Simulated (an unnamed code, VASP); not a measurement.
# Li3SeF: VASP beside the unnamed code

```
CELL_PARAMETERS angstrom
4.01182 0.00000 0.00000
0.00000 4.01182 0.00000
0.00000 0.00000 4.01182
ATOMIC_POSITIONS crystal
Li 0.50000 0.00000 0.00000
Li 0.00000 0.50000 0.00000
Li 0.00000 0.00000 0.50000
Se 0.50000 0.50000 0.50000
F 0.00000 0.00000 0.00000
```

Alike in both runs: task relaxation of cell and atoms; functional PBE; k mesh 6 × 6 × 6; occupations gaussian, width 0.02 eV; no spin polarisation.

```csv
,VASP,unnamed code
version,VASP 6.6.1,unnamed code
potentials or method,"VASP PAW PBE potentials, release 64 (Li_sv, Se, F)","scalar-relativistic, plane waves, PAW"
plane-wave cutoff (eV),600,420
valence electrons in the cell,22,32
```

```tsv
	VASP	unnamed code	unnamed code less VASP
gap on the k mesh at the Fermi level, each at its own relaxed structure (eV)	3.81	3.74	-0.068
relaxed volume (Å³/atom)	12.67	12.77	+0.100
relaxed length of the cell vector where the two differ most in proportion (Å)	3.986	3.997	+0.0104
```

VASP's potentials hold 22 valence electrons a cell and the unnamed code's 32, so a difference there can come from the potentials and not from the codes.

Noted on VASP's run: the cutoff is under 1.25 times that of the potentials, so the pressure is a little rough.

Time and hardware:

- unnamed code: 8.1 s of wall time on 1 thread of an Arm Neoverse V1, started by `dft run input.yaml --threads 1 --pin off --max-ram 2048MiB --backend cpu --events-out ev --progress --plain --runs-dir out`.

Each run was timed once on a shared host, so it is rough. The unnamed code's time covers its whole relaxation, of 4 steps. The unnamed code was a development build. These times show the scale of the cost.
